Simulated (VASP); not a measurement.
# NiO2 (P-3m1) in VASP: single point with r2SCAN

Aim: the single point of NiO2 with r2SCAN.

All numbers are computed with VASP 6.6.1; they aren't measurements. Logs are shortened: lines on timing, memory, paths and dates and some standing lists are left out, and cuts for length are marked.

## 1. The cell of the first run

Symmetry: P-3m1, No. 164, trigonal system. Conventional cell: a = 2.854 Å, b = 2.854 Å, c = 4.358 Å, α = 90.00°, β = 90.00°, γ = 120.00°. Within 2.5 Å of Ni (site symmetry -3m) lie 6 O at 1.87 Å. O (site symmetry 3m) has 3 Ni at 1.87 Å and 3 O at 2.42 Å within 2.5 Å.

## 2. Single point, r2SCAN

POSCAR reads:

```
NiO2
1.0
    2.8544815884      0.0000000000      0.0000000000
   -1.4272407942      2.4720535702      0.0000000000
    0.0000000000      0.0000000000      4.3578917773
Ni O
1 2
Direct
    0.0000000000      0.0000000000      0.5000000000
    0.6666666667      0.3333333333      0.7038965371
    0.3333333333      0.6666666667      0.2961034629
```

INCAR.step1 reads:

```
SYSTEM = NiO2
ALGO = Normal
EDIFF = 1E-5
ENCUT = 770
GGA = PE
GGA_COMPAT = .FALSE.
ISMEAR = 0
LASPH = .TRUE.
LCHARG = .FALSE.
LREAL = .FALSE.
LWAVE = .TRUE.
NBANDS = 22
NELM = 120
PREC = Accurate
SIGMA = 0.05
```

INCAR.step2 reads:

```
SYSTEM = NiO2
ALGO = Normal
EDIFF = 1E-6
ENCUT = 770
GGA_COMPAT = .FALSE.
ISIF = 2
ISMEAR = 0
ISTART = 1
LASPH = .TRUE.
LCHARG = .TRUE.
LELF = .TRUE.
LMIXTAU = .TRUE.
LREAL = .FALSE.
LVHAR = .TRUE.
LWAVE = .FALSE.
METAGGA = R2SCAN
NBANDS = 22
NELM = 120
PREC = Accurate
SIGMA = 0.05
```

KPOINTS reads:

```
k-points
0
G
  12 12 8
  0 0 0
```

Potentials or basis: VASP PAW PBE potentials, release 64 (Ni_sv_GW, O).

Command:

```bash
> cat potpaw_PBE.64/Ni_sv_GW/POTCAR potpaw_PBE.64/O/POTCAR > POTCAR
> cp INCAR.step1 INCAR
> mpirun -np 1 vasp_std > vasp.out
> cp INCAR.step2 INCAR
> mpirun -np 1 vasp_std > vasp.out
```

OUTCAR:

```text
SYSTEM = NiO2
   EDIFF = 1E-6
   ENCUT = 770
   ISIF = 2
   ISMEAR = 0
   ISTART = 1
   LASPH = .TRUE.
   LREAL = .FALSE.
   METAGGA = R2SCAN
   NELM = 120
   PREC = Accurate

 ion  position               nearest neighbor table
   1  0.000  0.000  0.500-   2 1.87   3 1.87   2 1.87   3 1.87   2 1.87   3 1.87
   2  0.667  0.333  0.704-   1 1.87   1 1.87   1 1.87
   3  0.333  0.667  0.296-   1 1.87   1 1.87   1 1.87

  LATTYP: Found a hexagonal cell.
 ALAT       =     2.8544815884
 C/A-ratio  =     1.5266841429

  Lattice vectors:

 A1 = (   2.8544815884,   0.0000000000,   0.0000000000)
 A2 = (  -1.4272407942,   2.4720535702,   0.0000000000)
 A3 = (   0.0000000000,   0.0000000000,   4.3578917773)

Analysis of symmetry for initial positions (statically):
=====================================================================
 Subroutine PRICEL returns:
 Original cell was already a primitive cell.

 Routine SETGRP: Setting up the symmetry group for a
 hexagonal supercell.

 Subroutine GETGRP returns: Found 12 space group operations
 (whereof 12 operations were pure point group operations)
 out of a pool of 24 trial point group operations.

The static configuration has the point symmetry D_3d.

Analysis of symmetry for dynamics (positions and initial velocities):
=====================================================================
 Subroutine PRICEL returns:
 Original cell was already a primitive cell.

 Routine SETGRP: Setting up the symmetry group for a
 hexagonal supercell.

 Subroutine GETGRP returns: Found 12 space group operations
 (whereof 12 operations were pure point group operations)
 out of a pool of 24 trial point group operations.

The dynamic configuration has the point symmetry D_3d.

 Subroutine INISYM returns: Found 12 space group operations
 (whereof 12 operations are pure point group operations),
 and found     1 'primitive' translations

----------------------------------------------------------------------------------------

                                     Primitive cell

  volume of cell :      30.7512

  direct lattice vectors                    reciprocal lattice vectors
     2.854481588  0.000000000  0.000000000     0.350326309  0.202260989  0.000000000
    -1.427240794  2.472053570  0.000000000     0.000000000  0.404521978  0.000000000
     0.000000000  0.000000000  4.357891777     0.000000000  0.000000000  0.229468755

  length of vectors
     2.854481588  2.854481588  4.357891777     0.404521978  0.404521978  0.229468755

  position of ions in fractional coordinates (direct lattice)
     0.000000000  0.000000000  0.500000000
     0.666666667  0.333333333  0.703896537
     0.333333333  0.666666667  0.296103463

  ion indices of the primitive-cell ions
   primitive index   ion index
                 1           1
                 2           2
                 3           3

----------------------------------------------------------------------------------------

 KPOINTS: k-points

Automatic generation of k-mesh.
 Grid dimensions read from file:
 generate k-points for:   12   12    8

 Generating k-lattice:

  Cartesian coordinates                     Fractional coordinates (reciprocal lattice)
     0.029193859  0.016855082  0.000000000     0.083333333  0.000000000  0.000000000
     0.000000000  0.033710165  0.000000000     0.000000000  0.083333333  0.000000000
     0.000000000  0.000000000  0.028683594     0.000000000  0.000000000  0.125000000

  Length of vectors
     0.033710165  0.033710165  0.028683594

  Shift w.r.t. Gamma in fractional coordinates (k-lattice)
     0.000000000  0.000000000  0.000000000

 Subroutine IBZKPT returns following result:
 ===========================================

 Found    131 irreducible k-points:

 Following reciprocal coordinates:
            Coordinates               Weight
  0.000000  0.000000  0.000000      1.000000
  0.083333 -0.000000  0.000000      6.000000
  0.166667  0.000000  0.000000      6.000000
  0.250000  0.000000  0.000000      6.000000
  0.333333  0.000000  0.000000      6.000000
  0.416667  0.000000  0.000000      6.000000
[... 16 lines left out ...]
  0.166667  0.000000  0.125000      6.000000
  0.000000  0.166667  0.125000      6.000000
 [... further k-points ...]
   k-points           NKPTS =    131   k-points in BZ     NKDIM =    131   number of bands    NBANDS=     22
   number of dos      NEDOS =    301   number of ions     NIONS =      3
   total plane-waves  NPLWV =  31360
   dimension x,y,z NGX =    28 NGY =   28 NGZ =   40
   dimension x,y,z NGXF=    56 NGYF=   56 NGZF=   80
   ions per type =               1   2
   NGX,Y,Z   is equivalent  to a cutoff of  16.31, 16.31, 15.26 a.u.
   NGXF,Y,Z  is equivalent  to a cutoff of  32.61, 32.61, 30.52 a.u.
 SYSTEM =  NiO2
   PREC   = accura    normal or accurate (medium, high low for compatibility)
   ISTART =      1    job   : 0-new  1-cont  2-samecut
   ICHARG =      0    charge: 1-file 2-atom 10-const
   ISPIN  =      1    spin polarized calculation?
   LNONCOLLINEAR =      F non collinear calculations
   LSORBIT =      F    spin-orbit coupling
   LASPH  =      T    aspherical Exc in radial PAW
   ENCUT  =  770.0 eV  56.59 Ry    7.52 a.u.   6.46  6.46  9.86*2*pi/ulx,y,z
   NELM   =    120;   NELMIN=  2; NELMDL=  0     # of ELM steps
   EDIFF  = 0.1E-05   stopping-criterion for ELM
   LREAL  =      F    real-space projection
   EDIFFG = 0.1E-04   stopping-criterion for IOM
   NSW    =      0    number of steps for IOM
   IBRION =     -1    ionic relax: 0-MD 1-quasi-New 2-CG
   NFREE  =      0    steps in history (QN), initial steepest desc. (CG)
   ISIF   =      2    stress and relaxation
   ISYM   =      2    0-nonsym 1-usesym 2-fastsym
   POTIM  = 0.5000    time-step for ionic-motion
   TEBEG  =    0.0;   TEEND  =   0.0 temperature during run
   PSTRESS=    0.0 pullay stress
   NELECT =      30.0000    total number of electrons
   NUPDOWN=      -1.0000    fix difference up-down
   EMIN   =  10.00;   EMAX   =-10.00  energy-range for DOS
   EFERMI =   0.00;   METHOD = LEGACY
   ISMEAR =     0;   SIGMA  =   0.05  broadening in eV -4-tet -1-fermi 0-gaus
   EFERMI_NEDOS =   21; number of points for ismear=-14 and -15
   IALGO  =     38    algorithm
   IMIX   =      4    mixing-type and parameters
     AMIX     =   0.40;   BMIX     =  1.00
     AMIX_MAG =   1.60;   BMIX_MAG =  1.00
  volume/ion in A,a.u.               =      10.25        69.17
  Fermi-wavevector in a.u.,A,eV,Ry     =   1.623659  3.068270 35.868595  2.636267
  Thomas-Fermi vector in A             =   2.717073
   LORBIT       =      0    0 simple, 1 ext, 2 COOP (PROOUT), +10 PAW based schemes
   METAGGA = R2SCAN    functional components
   LHFCALC =     F    Hartree Fock is set to
   AEXX    =    0.0000 exact exchange contribution
   IVDW    =     0    specifies the selected vdW correction
   LEPSILON=     F    determine dielectric tensor
   LRPA    =     F    only Hartree local field effects (RPA)
 non-spin polarized calculation
 Gauss-broadening in eV      SIGMA  =   0.05
  energy-cutoff  :      770.00
  volume of cell :       30.75
 maximum number of plane-waves:      1520
 NGX is ok and might be reduce to    28
   NGX = 13   NGY = 13   NGZ = 19

 number of electron      29.9999994 magnetization

 Free energy of the ion-electron system (eV)
  ---------------------------------------------------
  ext. energy  EPLUGINS =         0.00000000
  ---------------------------------------------------
  free energy    TOTEN  =       -27.50825408 eV

  energy without entropy =      -27.50825408  energy(sigma->0) =      -27.50825408

 E-fermi :   2.1709     XC(G=0): -11.9347

 val. band max:        1.9193758468   @ k =   0.0833  -0.0000   0.5000
 cond. band min:       3.1347359422   @ k =   0.3333   0.0000   0.2500
 fundamental gap:      1.2153600954
 Fermi energy:         2.1709339376

 k-point     1 :       0.0000    0.0000    0.0000
  band No.  band energies     occupation
      1    -105.9687      2.00000
      2     -64.9556      2.00000
      3     -64.9556      2.00000
      4     -64.6044      2.00000
      5     -18.6509      2.00000
      6     -15.9149      2.00000
[... 14 lines left out ...]
     21      22.0825      0.00000
     22      22.0825      0.00000

 k-point     2 :       0.0833   -0.0000    0.0000
  band No.  band energies     occupation
      1    -105.9685      2.00000
      2     -64.9583      2.00000
      3     -64.9563      2.00000
      4     -64.6041      2.00000
      5     -18.5635      2.00000
      6     -15.9346      2.00000
[... 14 lines left out ...]
     21      21.3330      0.00000
     22      22.3362      0.00000

 k-point     3 :       0.1667    0.0000    0.0000
  band No.  band energies     occupation
      1    -105.9679      2.00000
      2     -64.9658      2.00000
      3     -64.9581      2.00000
      4     -64.6030      2.00000
      5     -18.3138      2.00000
      6     -15.9931      2.00000
[... 14 lines left out ...]
     21      20.0339      0.00000
     22      23.0180      0.00000

 k-point     4 :       0.2500    0.0000    0.0000
  band No.  band energies     occupation
      1    -105.9671      2.00000
      2     -64.9759      2.00000
      3     -64.9605      2.00000
      4     -64.6016      2.00000
      5     -17.9396      2.00000
      6     -16.0893      2.00000
[... 14 lines left out ...]
     21      19.0789      0.00000
     22      21.8595      0.00000

 k-point     5 :       0.3333    0.0000    0.0000
  band No.  band energies     occupation
      1    -105.9662      2.00000
      2     -64.9859      2.00000
      3     -64.9629      2.00000
      4     -64.6001      2.00000
      5     -17.5030      2.00000
      6     -16.2245      2.00000
[... 417 lines left out ...]
 k-point    22 :       0.0000    0.0833    0.1250
  band No.  band energies     occupation
      1    -105.9685      2.00000
      2     -64.9583      2.00000
      3     -64.9563      2.00000
      4     -64.6040      2.00000
      5     -18.5431      2.00000
      6     -15.9700      2.00000
[... 14 lines left out ...]
     21      21.3649      0.00000
     22      22.3199      0.00000

 k-point    23 :       0.1667    0.0000    0.1250
  band No.  band energies     occupation
      1    -105.9679      2.00000
      2     -64.9658      2.00000
      3     -64.9581      2.00000
      4     -64.6030      2.00000
      5     -18.2952      2.00000
      6     -16.0219      2.00000
[... 14 lines left out ...]
     21      20.0407      0.00000
     22      23.0362      0.00000

 k-point    24 :       0.0000    0.1667    0.1250
  band No.  band energies     occupation
      1    -105.9679      2.00000
      2     -64.9658      2.00000
      3     -64.9581      2.00000
      4     -64.6030      2.00000
      5     -18.2937      2.00000
      6     -16.0250      2.00000
[... 14 lines left out ...]
     21      20.1001      0.00000
     22      22.9854      0.00000

 [... further k-points ...]

------------------------ aborting loop because EDIFF is reached ----------------------------------------

  FORCE on cell =-STRESS in cart. coord.  units (eV):
  Direction    XX          YY          ZZ          XY          YZ          ZX
  --------------------------------------------------------------------------------------
  -------------------------------------------------------------------------------------
  Total       -1.6414076     -1.6414076      0.6940410      0.0000000     -0.0000000      0.0000000
  in kB      -85.5195583    -85.5195583     36.1604740      0.0000000     -0.0000000      0.0000000
  external PRESSURE =     -44.9595476 kB  Pullay stress =       0.0000000 kB

 VOLUME and BASIS-vectors are now :
 -----------------------------------------------------------------------------
  energy-cutoff  :      770.00
  volume of cell :       30.75
      direct lattice vectors                 reciprocal lattice vectors
     2.854481588  0.000000000  0.000000000     0.350326309  0.202260989  0.000000000
    -1.427240794  2.472053570  0.000000000     0.000000000  0.404521978  0.000000000
     0.000000000  0.000000000  4.357891777     0.000000000  0.000000000  0.229468755

 POSITION                                       TOTAL-FORCE (eV/Angst)
 -----------------------------------------------------------------------------------
      0.00000      0.00000      2.17895        -0.000000      0.000000      0.000000
      1.42724      0.82402      3.06750        -0.000000      0.000000      0.388804
     -0.00000      1.64804      1.29039         0.000000     -0.000000     -0.388804
 -----------------------------------------------------------------------------------
    total drift:                               -0.000000      0.000000     -0.000000

  FREE ENERGIE OF THE ION-ELECTRON SYSTEM (eV)
  ---------------------------------------------------
  free  energy   TOTEN  =       -27.5082540828 eV

  energy  without entropy=      -27.5082540828  energy(sigma->0) =      -27.50825408
```

It took 8.3 min on 1 thread of Intel Xeon Platinum 8375C at 2.90GHz (Ice Lake), shared host; peak memory 0.32 GiB.

Results:

```
Free energy            : -27.5083 eV
Pressure               : -4.5 GPa
Largest force          : 0.389 eV/Å
Band gap on the k mesh : 1.22 eV (least direct gap 1.42 eV)
```

Forces on the atoms (eV/Å):
```
Ni   0.000  0.000  0.000
O    0.000  0.000  0.389
O    0.000  0.000 -0.389
```

Levels at points of the mesh, in eV from the valence-band top:
```csv
k point,band 12,band 13,band 14,band 15,band 16,band 17,band 18,band 19
"(0.00, 0.00, 0.00)",-1.07,-1.07,-0.43,-0.42,2.57,2.57,8.44,11.88
"(0.50, 0.00, 0.00)",-2.14,-1.96,-1.88,-1.07,1.73,2.59,13.61,13.75
"(0.00, 0.00, 0.50)",-1.95,-1.13,-1.13,-0.07,2.64,2.64,10.67,10.93
"(0.50, 0.00, 0.50)",-2.14,-1.89,-1.23,-1.18,1.75,2.47,12.41,13.78
```

Caveat: the stress differs along the axes, from -9 to 4 GPa; the PAW data sets were made with another functional, which shifts forces and pressure a little; the run has no spin polarisation. Spin polarisation is off, so any magnetic state and its effect on volume and gap are missing.
